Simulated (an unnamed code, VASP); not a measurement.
**One calculation of Mn, two programs**

```xyz
2
Lattice="3.0175 0.0000 0.0000 0.0000 3.0175 0.0000 0.0000 0.0000 3.0175" Properties=species:S:1:pos:R:3 pbc="T T T"
Mn    0.0000    0.0000    0.0000
Mn    1.5087    1.5087    1.5087
```

Alike in both runs: task single point; functional r2SCAN; k mesh 11 × 11 × 11; occupations fermi-dirac, width 0.05 eV; collinear spin.

|  | VASP | unnamed code |
| --- | --- | --- |
| version | VASP 6.6.1 | unnamed code |
| potentials or method | VASP PAW PBE potentials, release 64 (Mn_pv) | plane waves (500 eV) with PAW, scalar-relativistic |
| plane-wave cutoff (eV) | 520 | 500 |
| valence electrons in the cell | 26 | 30 |

```tsv
	VASP	unnamed code	unnamed code less VASP
pressure (GPa)	8.2	8.0	-0.21
net moment per atom (μB)	0.00	0.00	0.000
size of the moment on the site where the two differ most (μB)	3.69	3.63	-0.054
```

VASP's potentials were made for PBE, not for r2SCAN. Site moments also hang on the region over which each program counts them. The functional is the same, so the differences come from potentials, cutoffs and numerics. VASP's potentials hold 26 valence electrons a cell and the unnamed code's 30, so a difference there can come from the potentials and not from the codes. The unnamed code's warnings: stability check not made.

Run times:

- unnamed code: 11 s of wall time on 1 thread of an Intel Xeon Platinum 8259CL (Skylake/Cascade Lake), started by `dft run input.yaml --threads 1 --pin off --max-ram 3584MiB --backend cpu --events-out ev --progress --plain --runs-dir out`.

Each run was timed once on a host shared with other jobs, which can slow it. A run may also have computed things that aren't shown. The unnamed code was a development build.
